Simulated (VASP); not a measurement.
Write the native input for VASP 6.6.1 that does the following.

* Task: single point
* Functional: PBE
* Potentials or basis: VASP PAW PBE potentials, release 64 (Ni, Al)
* Cutoff: 520 eV
* k mesh: 12 × 12 × 12
* Occupations: fermi-dirac, width 0.1 eV
* Spin: no spin polarisation
* Dipole correction: no
* k mesh for the DOS: 18 × 18 × 18
* Occupations for the DOS: tetrahedron
* Further INCAR settings: ALGO = Normal; EDIFF = 1e-06; NBANDS = 14

AlNi:

```
Ni Al
1.0
     2.89191    0.00000    0.00000
     0.00000    2.89191    0.00000
     0.00000    0.00000    2.89191
Ni Al
1 1
Direct
  0.50000 0.50000 0.50000
  0.00000 0.00000 0.00000
```

One way to write it, as run:

POSCAR

```
AlNi
1.0
    2.8919110000      0.0000000000      0.0000000000
    0.0000000000      2.8919110000      0.0000000000
    0.0000000000      0.0000000000      2.8919110000
Ni Al
1 1
Direct
    0.5000000000      0.5000000000      0.5000000000
    0.0000000000      0.0000000000      0.0000000000
```

INCAR.step1

```
PREC     = Accurate       # precision mode
ENCUT    = 520            # plane-wave cutoff, eV
EDIFF    = 1E-6           # SCF threshold, eV
ISMEAR   = -1             # smearing method
SIGMA    = 0.1            # smearing width, eV
LREAL    = False          # projectors in reciprocal space
LASPH    = True           # aspherical terms in the spheres
NELM     = 120            # most SCF steps
ALGO     = Normal         # electronic algorithm
ISIF     = 2              # what is computed and relaxed
LWAVE    = False          # write WAVECAR
LCHARG   = True           # write CHGCAR
LMAXMIX  = 4              # l up to which the mixer works
GGA      = PE             # functional
NBANDS   = 14             # bands
GGA_COMPAT= False        
NEDOS    = 2001           # points of the DOS
LORBIT   = 11             # projections on sites
```

KPOINTS.step1

```
regular mesh
0
Gamma
  12 12 12
```

INCAR.step2

```
PREC     = Accurate       # precision mode
ENCUT    = 520            # plane-wave cutoff, eV
EDIFF    = 1E-6           # SCF threshold, eV
ISMEAR   = -5             # smearing method
SIGMA    = 0.1            # smearing width, eV
LREAL    = False          # projectors in reciprocal space
LASPH    = True           # aspherical terms in the spheres
NELM     = 120            # most SCF steps
ALGO     = Normal         # electronic algorithm
ISIF     = 2              # what is computed and relaxed
LWAVE    = False          # write WAVECAR
LCHARG   = False          # write CHGCAR
LMAXMIX  = 4              # l up to which the mixer works
GGA      = PE             # functional
LORBIT   = 11             # projections on sites
NBANDS   = 14             # bands
NEDOS    = 2001           # points of the DOS
ICHARG   = 11             # starting density
GGA_COMPAT= False
```

KPOINTS.step2

```
regular mesh
0
Gamma
  18 18 18
```

Potentials or basis: VASP PAW PBE potentials, release 64 (Ni, Al).

Command:

```sh
$ cat potpaw_PBE.64/Ni/POTCAR potpaw_PBE.64/Al/POTCAR > POTCAR
$ cp INCAR.step1 INCAR
$ cp KPOINTS.step1 KPOINTS
$ mpirun -np 1 vasp_std > vasp.out
$ cp INCAR.step2 INCAR
$ cp KPOINTS.step2 KPOINTS
$ mpirun -np 1 vasp_std > vasp.out
```

It gave:

- Valence electrons inside the program's atomic spheres: Ni 9.45; Al 0.79

Wall time 41 s on 1 thread of Intel Xeon 8481C (shared host), peak memory 0.2 GiB.
